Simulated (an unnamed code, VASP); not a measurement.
# Two plane-wave programs on MgO

```
Mg O
1.0
     2.13515   -2.13515    0.00000
     2.13515    0.00000   -2.13515
     8.97361    8.97361    8.97361
Mg O
6 6
Direct
  0.66667 0.66667 0.03966
  0.00000 0.00000 0.83278
  0.33333 0.33333 0.19828
  0.66667 0.66667 0.51553
  0.00000 0.00000 0.35690
  0.33333 0.33333 0.67415
  0.66667 0.66667 0.27759
  0.00000 0.00000 0.11897
  0.33333 0.33333 0.43622
  0.66667 0.66667 0.75347
  0.00000 0.00000 0.59484
  0.33333 0.33333 0.91209
```

Alike in both runs: task single point; functional PBEsol; k mesh 9 × 9 × 2; occupations gaussian, width 0.05 eV; no spin polarisation.

|  | VASP | unnamed code |
| --- | --- | --- |
| version | VASP 6.6.1 | unnamed code |
| potentials or method | VASP PAW PBE potentials, release 64 (Mg, O) | scalar-relativistic, plane waves, PAW |
| plane-wave cutoff (eV) | 520 | 420 |
| valence electrons in the cell | 48 | 96 |

The unnamed code gave:

* gap on the k mesh at the Fermi level (eV): 0.48
* least direct gap on the mesh (eV): 0.48
* pressure (GPa): -8.1
* traceless stress, the component that is largest in VASP (GPa): -4.40
* rms of the force components (eV/Å): 0.748

**Question.** Estimate VASP's values.

**Answer.** gap on the k mesh at the Fermi level (eV): 0.45; least direct gap on the mesh (eV): 0.45; pressure (GPa): -8.6; traceless stress, the component that is largest in VASP (GPa): -4.40; rms of the force components (eV/Å): 0.749.

VASP's potentials were made for PBE, not for PBEsol. Atom by atom the forces differ by 0.004 eV/Å (rms over components). The functional is the same, so the differences come from potentials, cutoffs and numerics. VASP's potentials hold 48 valence electrons a cell and the unnamed code's 96, so a difference there can come from the potentials and not from the codes.

Time and hardware:

- unnamed code: 3.5 s of wall time on 2 threads of an Intel Xeon 6975P-C (Granite Rapids), started by `dft run input.yaml --threads 2 --pin off --max-ram 5120MiB --backend cpu --events-out ev --progress --plain --runs-dir out`.

Each run was timed once on a host shared with other jobs, which can slow it. A run may also have computed things that aren't shown. The unnamed code was a development build.
